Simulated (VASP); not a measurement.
# HfTe2H in VASP: notebook

The runs below take HfTe2H through single point, with PBE+D3(BJ).

All numbers are computed with VASP 6.6.1; they aren't measurements. Logs are shortened: lines on timing, memory, paths and dates and some standing lists are left out, and cuts for length are marked.

**1. The cell of the first run**

The cell holds a slab with vacuum, 4 atoms: a = 3.905 Å, b = 3.905 Å, c = 20.890 Å, α = 90.00°, β = 90.00°, γ = 120.00°.

**2. Single point, PBE+D3(BJ), collinear spin**

Input file INCAR:

```
  PREC = Accurate
  ENCUT = 400
  EDIFF = 1E-6
  ISMEAR = 0
  SIGMA = 0.1
  LREAL = F
  LASPH = T
  NELM = 200
  ALGO = Normal
  ISIF = 2
  LWAVE = F
  LCHARG = F
  ISPIN = 2
  MAGMOM = 0 0 0 1
  LORBIT = 11
  LMAXMIX = 4
  LDIPOL = T
  IDIPOL = 3
  DIPOL = 0.5 0.5 0.329
  GGA = PE
  IVDW = 12
  NBANDS = 24
  GGA_COMPAT = F
  NELMDL = -8
```

Input file KPOINTS:

```
regular mesh
0
Gamma
  9 9 1
```

Input file POSCAR:

```
HfTe2H
1.0
    3.9048266016      0.0000000000      0.0000000000
   -1.9524133008      3.3816790344      0.0000000000
    0.0000000000      0.0000000000     20.8899903394
Hf Te H
1 2 1
Direct
    0.0000000000      0.0000000000      0.2774053542
    0.3333333333      0.6666666667      0.3633314432
    0.6666666667      0.3333333333      0.1914792652
    0.5000000000      1.3333333333      0.4830059840
```

Potentials or basis: VASP PAW PBE potentials, release 64 (Hf_pv, Te, H).

Run with:

```bash
$ cat potpaw_PBE.64/Hf_pv/POTCAR potpaw_PBE.64/Te/POTCAR potpaw_PBE.64/H/POTCAR > POTCAR
$ mpirun -np 1 vasp_std > vasp.out
```

OUTCAR:

```text
PREC = Accurate
   ENCUT = 400
   EDIFF = 1E-6
   ISMEAR = 0
   LREAL = F
   LASPH = T
   NELM = 200
   ISIF = 2
   ISPIN = 2
   LORBIT = 11
   GGA = PE
   IVDW = 12
   NELMDL = -8
 IVDW          = 12

 ion  position               nearest neighbor table
   1  0.000  0.000  0.277-   3 2.88   2 2.88   3 2.88   2 2.88   3 2.88   2 2.88
   2  0.333  0.667  0.363-   1 2.88   1 2.88   1 2.88
   3  0.667  0.333  0.191-   1 2.88   1 2.88   1 2.88
   4  0.500  0.333  0.483-

  LATTYP: Found a hexagonal cell.
 ALAT       =     3.9048266016
 C/A-ratio  =     5.3497869357

  Lattice vectors:

 A1 = (   3.9048266016,   0.0000000000,   0.0000000000)
 A2 = (  -1.9524133008,   3.3816790344,   0.0000000000)
 A3 = (   0.0000000000,   0.0000000000,  20.8899903394)

Analysis of symmetry for initial positions (statically):
=====================================================================
 Subroutine PRICEL returns:
 Original cell was already a primitive cell.

 Routine SETGRP: Setting up the symmetry group for a
 hexagonal supercell.

 Subroutine GETGRP returns: Found  1 space group operations
 (whereof  1 operations were pure point group operations)
 out of a pool of 24 trial point group operations.

The static configuration has the point symmetry C_1 .

Analysis of symmetry for dynamics (positions and initial velocities):
=====================================================================
 Subroutine PRICEL returns:
 Original cell was already a primitive cell.

 Routine SETGRP: Setting up the symmetry group for a
 hexagonal supercell.

 Subroutine GETGRP returns: Found  1 space group operations
 (whereof  1 operations were pure point group operations)
 out of a pool of 24 trial point group operations.

The dynamic configuration has the point symmetry C_1 .

Analysis of structural, dynamic, and magnetic symmetry:
=====================================================================
 Subroutine PRICEL returns:
 Original cell was already a primitive cell.

 Routine SETGRP: Setting up the symmetry group for a
 hexagonal supercell.

 Subroutine GETGRP returns: Found  1 space group operations
 (whereof  1 operations were pure point group operations)
 out of a pool of 24 trial point group operations.

The overall configuration has the point symmetry C_1 .

 Subroutine INISYM returns: Found  1 space group operations
 (whereof  1 operations are pure point group operations),
 and found     1 'primitive' translations

[... 132 lines left out ...]
  volume of cell :      275.85
 maximum number of plane-waves:      5045
 NGX is ok and might be reduce to    28
   NGX = 13   NGY = 13   NGZ = 69

 dipolmoment           0.000000      0.000000     -0.000326 electrons x Angstroem

 number of electron      23.0000001 magnetization       0.9839345

 dipolmoment           0.000000      0.000000      0.014657 electrons x Angstroem

 Free energy of the ion-electron system (eV)
  ---------------------------------------------------
  ext. energy  EPLUGINS =         0.00000000
  ---------------------------------------------------
  free energy    TOTEN  =       -19.79453121 eV

  energy without entropy =      -19.78717844  energy(sigma->0) =      -19.79085483

 E-fermi :  -1.4043     XC(G=0):  -3.9041

 val. band max:       -1.4107483700   @ k =  -0.4444   0.4444   0.0000
 cond. band min:      -1.3794677716   @ k =   0.0000   0.4444   0.0000
 fundamental gap:      0.0312805984
 Fermi energy:        -1.4043015141

 spin component 1

 k-point     1 :       0.0000    0.0000    0.0000
  band No.  band energies     occupation
      1     -32.8697      1.00000
      2     -32.8686      1.00000
      3     -32.8640      1.00000
      4     -13.4144      1.00000
      5     -12.4337      1.00000
      6      -6.1623      1.00000
[... 613 lines left out ...]
     22       5.4675      0.00000
     23       5.7800      0.00000

 [... further k-points ...]

 spin component 2

 k-point     1 :       0.0000    0.0000    0.0000
  band No.  band energies     occupation
      1     -32.8612      1.00000
      2     -32.8572      1.00000
      3     -32.8561      1.00000
      4     -13.4015      1.00000
      5     -12.4235      1.00000
      6      -5.9907      1.00000
[... 613 lines left out ...]
     22       5.6827      0.00000
     23       5.9746      0.00000

 [... further k-points ...]

 [bands above 23 left out]

------------------------ aborting loop because EDIFF is reached ----------------------------------------

 vacuum level on the upper side and lower side of the slab       (xc-potential included)        -0.010        -0.228

 Edisp (eV)   -0.98371

 E8    (eV) :    -0.4868

  FORCE on cell =-STRESS in cart. coord.  units (eV):
  Direction    XX          YY          ZZ          XY          YZ          ZX
  --------------------------------------------------------------------------------------
  -------------------------------------------------------------------------------------
  Total      -0.16235    -0.16804    -0.49266     0.01080     0.01148     0.02097
  in kB      -0.94294    -0.97603    -2.86144     0.06275     0.06670     0.12179
  external pressure =       -1.59 kB  Pullay stress =        0.00 kB

 VOLUME and BASIS-vectors are now :
 -----------------------------------------------------------------------------
  energy-cutoff  :      400.00
  volume of cell :      275.85
      direct lattice vectors                 reciprocal lattice vectors
     3.904826602  0.000000000  0.000000000     0.256093318  0.147855546  0.000000000
    -1.952413301  3.381679034  0.000000000     0.000000000  0.295711092  0.000000000
     0.000000000  0.000000000 20.889990339     0.000000000  0.000000000  0.047869816

 POSITION                                       TOTAL-FORCE (eV/Angst)
 -----------------------------------------------------------------------------------
      0.00000      0.00000      5.79500        -0.006401      0.002881      0.009771
     -0.00000      2.25445      7.58999         0.002990     -0.008236      0.030708
      1.95241      1.12723      4.00000        -0.000100     -0.000628      0.049394
      1.30161      1.12723     10.08999         0.003511      0.005983     -0.089873
 -----------------------------------------------------------------------------------
    total drift:                               -0.000013     -0.000028     -0.000199

  FREE ENERGIE OF THE ION-ELECTRON SYSTEM (eV)
  ---------------------------------------------------
  free  energy   TOTEN  =       -20.7782363966 eV

  energy  without entropy=      -20.7708836200  energy(sigma->0) =      -20.77456001

 vacuum level on the upper side and lower side of the slab         3.530         3.288

 total charge

# of ion       s       p       d       tot
------------------------------------------
    1        0.302   6.407   1.457   8.166
    2        1.375   2.040   0.034   3.449
    3        1.374   2.050   0.032   3.456
    4        0.380   0.000   0.000   0.381
--------------------------------------------------
tot          3.432  10.497   1.523  15.452

 magnetization (x)

# of ion       s       p       d       tot
------------------------------------------
    1        0.001   0.004   0.015   0.019
    2        0.007   0.003   0.002   0.012
    3        0.000   0.009   0.000   0.009
    4        0.366   0.000   0.000   0.366
--------------------------------------------------
tot          0.374   0.016   0.017   0.406
```

Run time: 13 min. Hardware: 1 thread of AMD EPYC 9R45 (Zen 5), shared host; peak memory 0.55 GiB.

What came out:

```yaml
Free_energy: -20.7782 eV
Largest_force: 0.090 eV/Å
Band_gap_on_the_k_mesh: zero (filled and empty bands overlap)
Net_moment: 0.98 μB per cell
Site_moments: Hf +0.02; Te +0.01; H +0.37 μB
Valence_electrons_inside_the_program's_atomic_spheres: Hf 8.17; Te 3.45, 3.46; H 0.38
Dispersion_energy_per_atom: -0.246 eV
```

Forces on the atoms (eV/Å):
```
Hf  -0.006  0.003  0.010
Te   0.003 -0.008  0.031
Te   0.000 -0.001  0.049
H    0.004  0.006 -0.090
```

Levels at points of the mesh, in eV from the Fermi level:
Spin up:
```csv
k point,band 8,band 9,band 10,band 11,band 12,band 13,band 14,band 15,band 16,band 17
"(0.00, 0.00, 0.00)",-1.90,-1.90,-1.05,0.52,0.52,1.02,1.03,1.10,4.09,4.21
```
Spin down:
```tsv
k point	band 7	band 8	band 9	band 10	band 11	band 12	band 13	band 14	band 15	band 16
(0.00, 0.00, 0.00)	-1.88	-1.88	-1.68	0.51	0.53	0.77	1.03	1.04	2.03	4.14
```

Caveat: spin-orbit coupling is left out, which moves the levels of the heavy elements.

**3. Single point, PBE+D3(BJ), collinear spin**

Input file INCAR:

```
ALGO     = Normal         # electronic algorithm
DIPOL    = 0.5 0.5 0.329
EDIFF    = 1E-6           # SCF threshold, eV
ENCUT    = 400            # plane-wave cutoff, eV
GGA      = PE             # functional
GGA_COMPAT= False        
IDIPOL   = 3            
ISIF     = 2              # what is computed and relaxed
ISMEAR   = 0              # smearing method
ISPIN    = 2              # spin polarisation
IVDW     = 12             # dispersion correction
LASPH    = True           # aspherical terms in the spheres
LCHARG   = False          # write CHGCAR
LDIPOL   = True         
LMAXMIX  = 4              # l up to which the mixer works
LORBIT   = 11             # projections on sites
LREAL    = False          # projectors in reciprocal space
LWAVE    = False          # write WAVECAR
MAGMOM   = 0 0 0 1        # initial moments
NBANDS   = 24             # bands
NELM     = 200            # most SCF steps
NELMDL   = -8           
PREC     = Accurate       # precision mode
SIGMA    = 0.1            # smearing width, eV
```

Input file KPOINTS:

```
k-points
0
Gamma
  9 9 1
```

POSCAR, as its differences from that of step 2:

```diff
@@ -11,2 +11,2 @@
     0.6666666667      0.3333333333      0.1914792652
-    0.5000000000      1.3333333333      0.4830059840
+    0.8333333333      1.0000000000      0.4830059840
```

Potentials or basis: VASP PAW PBE potentials, release 64 (Hf_pv, Te, H).

Run with:

```bash
$ cat potpaw_PBE.64/Hf_pv/POTCAR potpaw_PBE.64/Te/POTCAR potpaw_PBE.64/H/POTCAR > POTCAR
$ mpirun -np 1 vasp_std > vasp.out
```

It took 9.3 min on 1 thread of AMD EPYC 9R45 (Zen 5), shared host; peak memory 0.56 GiB.

It converged, with:

```yaml
Free_energy: -20.7690 eV
Largest_force: 0.062 eV/Å
Band_gap_on_the_k_mesh: zero (filled and empty bands overlap)
Net_moment: 1.00 μB per cell
Site_moments: Hf +0.03; Te +0.01; H +0.37 μB
Valence_electrons_inside_the_program's_atomic_spheres: Hf 8.17; Te 3.45, 3.46; H 0.38
Dispersion_energy_per_atom: -0.246 eV
```

Forces on the atoms (eV/Å):
```
Hf   0.002 -0.002 -0.007
Te   0.005  0.003  0.018
Te  -0.001  0.000  0.051
H   -0.006 -0.001 -0.062
```

Levels at points of the mesh, in eV from the Fermi level:
Spin up:
```csv
k point,band 9,band 10,band 11,band 12,band 13,band 14,band 15,band 16
"(0.00, 0.00, 0.00)",-1.90,-1.03,0.52,0.52,1.02,1.03,1.09,4.09
```
Spin down:
```
           k point  band 7  band 8  band 9  band 10  band 11  band 12  band 13  band 14  band 15  band 16
(0.00, 0.00, 0.00)   -1.88   -1.88   -1.67     0.52     0.53     0.81     1.04     1.04     2.07     4.15
```

Caveat: spin-orbit coupling is left out, which moves the levels of the heavy elements.
